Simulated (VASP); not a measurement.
# NiO (Fm-3m) in VASP: further runs

Runs on NiO. Level: PBEsol. Tasks: single point.

Program: VASP 6.6.1. These are calculated values, not measurements. Logs are shortened: lines on timing, memory, paths and dates and some standing lists are left out, and cuts for length are marked.

## 1. The cell of the first run

The structure is cubic, space group Fm-3m (No. 225). The conventional cell has a = 4.197 Å, b = 4.197 Å, c = 4.197 Å, α = 90.00°, β = 90.00°, γ = 90.00°. Within 2.8 Å of Ni (site symmetry m-3m) lie 6 O at 2.10 Å. Within 2.8 Å of O (site symmetry m-3m) lie 6 Ni at 2.10 Å.

## 2. Single point, PBEsol, collinear spin, ferromagnetic start (9.24 Å³/atom)

Contents of INCAR:

```
SYSTEM = NiO
  PREC = Accurate
  ENCUT = 520
  EDIFF = 1E-6
  ISMEAR = 0
  SIGMA = 0.1
  LREAL = .FALSE.
  LASPH = .TRUE.
  NELM = 150
  ALGO = Normal
  ISIF = 2
  LWAVE = .FALSE.
  LCHARG = .TRUE.
  ISPIN = 2
  MAGMOM = 1.14 0.2
  LORBIT = 11
  LMAXMIX = 4
  GGA = PS
  LELF = .TRUE.
  LVHAR = .TRUE.
  NBANDS = 19
```

Contents of KPOINTS:

```
regular mesh
0
G
  18 18 18
  0 0 0
```

Contents of POSCAR:

```
NiO
1.0
    0.0000000000      2.0984200182      2.0984200182
    2.0984200182      0.0000000000      2.0984200182
    2.0984200182      2.0984200182      0.0000000000
Ni O
1 1
Direct
    0.0000000000      0.0000000000      0.0000000000
    0.5000000000      0.5000000000      0.5000000000
```

Potentials or basis: VASP PAW PBE potentials, release 64 (Ni, O).

Run with:

```
$ cat potpaw_PBE.64/Ni/POTCAR potpaw_PBE.64/O/POTCAR > POTCAR
$ mpirun -np 1 vasp_std > vasp.out
```

OUTCAR:

```text
SYSTEM = NiO
   PREC = Accurate
   ENCUT = 520
   EDIFF = 1E-6
   ISMEAR = 0
   LREAL = .FALSE.
   LASPH = .TRUE.
   NELM = 150
   ISIF = 2
   ISPIN = 2
   LORBIT = 11
   GGA = PS

 ion  position               nearest neighbor table
   1  0.000  0.000  0.000-   2 2.10   2 2.10   2 2.10   2 2.10   2 2.10   2 2.10
   2  0.500  0.500  0.500-   1 2.10   1 2.10   1 2.10   1 2.10   1 2.10   1 2.10

  LATTYP: Found a face centered cubic cell.
 ALAT       =     4.1968400364

  Lattice vectors:

 A1 = (   0.0000000000,   2.0984200182,   2.0984200182)
 A2 = (   2.0984200182,   0.0000000000,   2.0984200182)
 A3 = (   2.0984200182,   2.0984200182,   0.0000000000)

Analysis of symmetry for initial positions (statically):
=====================================================================
 Subroutine PRICEL returns:
 Original cell was already a primitive cell.

 Routine SETGRP: Setting up the symmetry group for a
 face centered cubic supercell.

 Subroutine GETGRP returns: Found 48 space group operations
 (whereof 48 operations were pure point group operations)
 out of a pool of 48 trial point group operations.

The static configuration has the point symmetry O_h .

Analysis of symmetry for dynamics (positions and initial velocities):
=====================================================================
 Subroutine PRICEL returns:
 Original cell was already a primitive cell.

 Routine SETGRP: Setting up the symmetry group for a
 face centered cubic supercell.

 Subroutine GETGRP returns: Found 48 space group operations
 (whereof 48 operations were pure point group operations)
 out of a pool of 48 trial point group operations.

The dynamic configuration has the point symmetry O_h .

Analysis of structural, dynamic, and magnetic symmetry:
=====================================================================
 Subroutine PRICEL returns:
 Original cell was already a primitive cell.

 Routine SETGRP: Setting up the symmetry group for a
 face centered cubic supercell.

 Subroutine GETGRP returns: Found 48 space group operations
 (whereof 48 operations were pure point group operations)
 out of a pool of 48 trial point group operations.

The overall configuration has the point symmetry O_h .

 Subroutine INISYM returns: Found 48 space group operations
 (whereof 48 operations are pure point group operations),
 and found     1 'primitive' translations

----------------------------------------------------------------------------------------

                                     Primitive cell

  volume of cell :      18.4802

  direct lattice vectors                    reciprocal lattice vectors
[... 108 lines left out ...]
  volume/ion in A,a.u.               =       9.24        62.36
  Fermi-wavevector in a.u.,A,eV,Ry     =   1.560315  2.948569 33.124530  2.434584
  Thomas-Fermi vector in A             =   2.663545
   LORBIT       =     11    0 simple, 1 ext, 2 COOP (PROOUT), +10 PAW based schemes
   GGA     = PS    functional components
   LHFCALC =     F    Hartree Fock is set to
   AEXX    =    0.0000 exact exchange contribution
   IVDW    =     0    specifies the selected vdW correction
   LEPSILON=     F    determine dielectric tensor
   LRPA    =     F    only Hartree local field effects (RPA)
 spin polarized calculation
 Gauss-broadening in eV      SIGMA  =   0.10
  energy-cutoff  :      520.00
  volume of cell :       18.48
 maximum number of plane-waves:       531
 NGX is ok and might be reduce to    24

 number of electron      16.0000010 magnetization       1.4865388

 Free energy of the ion-electron system (eV)
  ---------------------------------------------------
  ext. energy  EPLUGINS =         0.00000000
  ---------------------------------------------------
  free energy    TOTEN  =       -12.36496494 eV

  energy without entropy =      -12.35702338  energy(sigma->0) =      -12.36099416

 E-fermi :   7.5152     XC(G=0): -12.8559

 val. band max:        7.5143801231   @ k =   0.5000   0.2222   0.1111
 cond. band min:       7.5160198515   @ k =  -0.1667   0.0556   0.0000
 fundamental gap:      0.0016397285
 Fermi energy:         7.5152470339

 spin component 1

 k-point     1 :       0.0000    0.0000    0.0000
  band No.  band energies     occupation
      1     -12.7225      1.00000
      2       4.4950      1.00000
      3       4.4950      1.00000
      4       4.4950      1.00000
      5       4.7301      1.00000
      6       4.7302      1.00000
[... 517 lines left out ...]
     18      37.4034      0.00000
     19      38.4712      0.00000

 [... further k-points ...]

 spin component 2

 k-point     1 :       0.0000    0.0000    0.0000
  band No.  band energies     occupation
      1     -12.3588      1.00000
      2       4.9208      1.00000
      3       4.9208      1.00000
      4       4.9208      1.00000
      5       5.8444      1.00000
      6       5.8444      1.00000
[... 517 lines left out ...]
     18      37.8375      0.00000
     19      38.9590      0.00000

 [... further k-points ...]
[... 5 lines left out ...]
  --------------------------------------------------------------------------------------
  -------------------------------------------------------------------------------------
  Total       -1.1541175     -1.1541175     -1.1541175      0.0000000      0.0000000     -0.0000000
  in kB     -100.0583511   -100.0583511   -100.0583511      0.0000000      0.0000000     -0.0000000
  external PRESSURE =    -100.0583511 kB  Pullay stress =       0.0000000 kB

 VOLUME and BASIS-vectors are now :
 -----------------------------------------------------------------------------
  energy-cutoff  :      520.00
  volume of cell :       18.48
      direct lattice vectors                 reciprocal lattice vectors
     0.000000000  2.098420018  2.098420018    -0.238274509  0.238274509  0.238274509
     2.098420018  0.000000000  2.098420018     0.238274509 -0.238274509  0.238274509
     2.098420018  2.098420018  0.000000000     0.238274509  0.238274509 -0.238274509

 POSITION                                       TOTAL-FORCE (eV/Angst)
 -----------------------------------------------------------------------------------
      0.00000      0.00000      0.00000        -0.000000      0.000000      0.000000
      2.09842      2.09842      2.09842         0.000000     -0.000000     -0.000000
 -----------------------------------------------------------------------------------
    total drift:                                0.000000     -0.000000     -0.000000

  FREE ENERGIE OF THE ION-ELECTRON SYSTEM (eV)
  ---------------------------------------------------
  free  energy   TOTEN  =       -12.3649649414 eV

  energy  without entropy=      -12.3570233780  energy(sigma->0) =      -12.36099416

 total charge

# of ion       s       p       d       tot
------------------------------------------
    1        0.329   0.395   8.270   8.994
    2        1.555   3.374   0.000   4.928
--------------------------------------------------
tot          1.884   3.768   8.270  13.922

 magnetization (x)

# of ion       s       p       d       tot
------------------------------------------
    1        0.010   0.014   1.207   1.232
    2        0.025   0.193   0.000   0.218
--------------------------------------------------
tot          0.036   0.207   1.207   1.450
```

stdout:

```text
POSCAR found type information on POSCAR NiO
 POSCAR found :  2 types and       2 ions
 scaLAPACK will be used
 -----------------------------------------------------------------------------
|                                                                             |
|                                                                             |
|     You enforced a specific xc type in the INCAR file but a different       |
|     I HOPE YOU KNOW WHAT YOU ARE DOING!                                     |
|                                                                             |
 -----------------------------------------------------------------------------

 LDA part: xc-table for (Slater+PW92), standard interpolation
 POSCAR, INCAR and KPOINTS ok, starting setup
 FFT: planning ... GRIDC
 FFT: planning ... GRID_SOFT
 FFT: planning ... GRID
 WAVECAR not read
 entering main loop
```

Wall time 1.8 min (1 thread of Intel Xeon 8481C, shared host); peak memory 0.24 GiB.

Results:

```
Free energy                                           : -12.3650 eV
Pressure                                              : -10.0 GPa
Net moment                                            : 1.49 μB per cell
Site moments                                          : Ni +1.23; O +0.22 μB
Valence electrons inside the program's atomic spheres : Ni 8.99; O 4.93
```

Levels at points of the mesh, in eV from the Fermi level:
Spin up:
```csv
k point,band 6,band 7,band 8,band 9,band 10,band 11,band 12,band 13
"(0.00, 0.00, 0.00)",-2.79,-2.44,-2.44,-2.44,1.38,17.58,18.70,18.70
"(0.50, 0.00, 0.00)",-1.72,-1.24,0.44,0.44,5.42,9.74,13.81,13.81
"(0.50, 0.50, 0.00)",-2.44,-1.91,-1.43,-1.43,5.99,10.32,12.06,16.31
```
Spin down:
```tsv
k point	band 5	band 6	band 7	band 8	band 9	band 10
(0.00, 0.00, 0.00)	-1.67	-1.67	-1.67	-0.80	-0.80	1.68
(0.50, 0.00, 0.00)	-0.80	-0.80	-0.44	1.98	1.99	5.58
(0.50, 0.50, 0.00)	-2.66	-0.58	-0.58	-0.38	0.13	6.37
```

Caveat: the cell stands under tension; the PAW data sets were made with another functional, which shifts forces and pressure a little; a cell with one magnetic atom can't hold antiferromagnetic order, which such compounds often take; semilocal functionals often make such compounds metallic where correlation or magnetic order opens a gap, which also shifts bond lengths.

(Part 1 of 2 ends here.)
